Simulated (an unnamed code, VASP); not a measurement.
Cs in VASP and in the unnamed code

The input INCAR:

```
ALGO     = Normal         # electronic algorithm
EDIFF    = 1E-6           # SCF threshold, eV
ENCUT    = 520            # plane-wave cutoff, eV
ISIF     = 2              # what is computed and relaxed
ISMEAR   = -1             # smearing method
LASPH    = T              # aspherical terms in the spheres
LCHARG   = F              # write CHGCAR
LREAL    = F              # projectors in reciprocal space
LWAVE    = F              # write WAVECAR
NBANDS   = 10             # bands
NELM     = 80             # most SCF steps
PREC     = Accurate       # precision mode
SIGMA    = 0.1            # smearing width, eV
```

The input KPOINTS:

```
k-points
0
Gamma
  8 8 8
```

The input POSCAR:

```
Cs
1.0
    4.8597673132      0.0000000000      0.0000000000
    0.0000000000      4.8597673132      0.0000000000
    0.0000000000      0.0000000000      4.8597673132
Cs
1
Direct
    0.0000000000      0.0000000000      0.0000000000
```

Input for the unnamed code:

```yaml
crystal:
  lattice:
    - [4.8597673132, 0.0, 0.0]
    - [0.0, 4.8597673132, 0.0]
    - [0.0, 0.0, 4.8597673132]
  atoms:
    - { symbol: Cs, position: [0.0, 0.0, 0.0] }
hamiltonian:
  xc: lda
  pseudopotentials:
    kind: paw
    paw:
      Cs: "pseudopotentials/Cs.paw"
basis:
  ecutwfc: 420
  fft_grid_basis: typed
kpoints:
  mp_grid: { grid: [8, 8, 8], shift: [0, 0, 0] }
magnetization:
  spin_polarized: false
scf:
  occupations: { method: fermi_dirac, width: 0.1 }
  lower_state_search: "off"
output:
  stress: true
```

Alike in both runs: task single point; functional LDA; k mesh 8 × 8 × 8; occupations fermi-dirac, width 0.1 eV; no spin polarisation.

|  | VASP | unnamed code |
| --- | --- | --- |
| version | VASP 6.6.1 | unnamed code |
| potentials or method | VASP PAW LDA potentials, release 64 (Cs_sv) | plane waves (420 eV) with PAW, scalar-relativistic |
| plane-wave cutoff (eV) | 520 | 420 |
| valence electrons in the cell | 9 | 9 |

```tsv
	VASP	unnamed code	unnamed code less VASP
pressure (GPa)	-0.1	-0.1	+0.01
```

The unnamed code warns that its potentials were made for another functional, while VASP's fit it. LDA's correlation is that of Perdew and Zunger in VASP and of Perdew and Wang (1992) in the unnamed code.

Spin-orbit coupling is off throughout.

Run times:

- unnamed code: 1.3 s of wall time on 2 threads of an Arm Neoverse V1.

Each time is that of a single run on a host shared with other jobs, which can slow it. A run may also have computed things that aren't shown. The unnamed code was a development build. These times show the scale of the cost.
